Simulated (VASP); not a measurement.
Runs of VASP 6.6.1 on Cd2SO. Symmetry: R-3m, No. 166, trigonal system. The conventional cell has a = 3.604 Å, b = 3.604 Å, c = 17.535 Å, α = 90.00°, β = 90.00°, γ = 120.00°. Within 3.2 Å of O (site symmetry -3m) lie 6 Cd at 2.44 Å. S (site symmetry -3m) has 6 Cd at 2.66 Å and 6 O at 3.59 Å and 6 S at 3.60 Å within 3.7 Å. Within 3.3 Å of Cd (site symmetry 3m) lie 3 O at 2.44 Å and 3 S at 2.66 Å and 3 Cd at 3.29 Å. 

```csv
level,spin,k mesh,smearing,gap on the mesh (eV),pressure (GPa),largest force (eV/Å)
PBE,"collinear, zero start",6 × 6 × 6,fermi-dirac 0.02 eV,none,3.7,0.06
PBE+D3(BJ),off,6 × 6 × 6,fermi-dirac 0.02 eV,none,0.4,0.06
PBE,off,6 × 6 × 6,gaussian 0.2 eV,none,3.7,0.07
PBE,off,6 × 6 × 6,fermi-dirac 0.02 eV,none,3.7,0.06
PBE,off,3 × 3 × 3,fermi-dirac 0.02 eV,none,(a),0.09
PBE,off,6 × 6 × 6,methfessel-paxton 0.5 eV,none,3.6,0.07
```

Alike in all rows: task single point; potentials or basis VASP PAW PBE potentials, release 64 (O, S, Cd); cell as given; cutoff (eV) 600.

Problem. Estimate the missing entries.

Solution. (a) 4.4.

Caveats: some runs use coarse meshes; semilocal functionals underestimate gaps, and a narrow one can read as zero; the cell stands under pressure (at least some runs).

A k mesh can miss the band edges, and the runs leave out spin-orbit coupling on Cd.

A gap of «none» marks levels without a gap at the run's occupations.

Wall-clock times with 4 atoms in the input: PBE single point (5 runs), 47 s to 6.4 min each; PBE+D3(BJ) single point, 4.7 min. They ran on one MPI rank of Intel Xeon (Emerald Rapids) or Intel Xeon 8481C. Launch command: `mpirun -np 1 vasp_std > vasp.out`. The times give a sense of scale, and aren't a controlled comparison. The hosts were shared, so the times are rough.
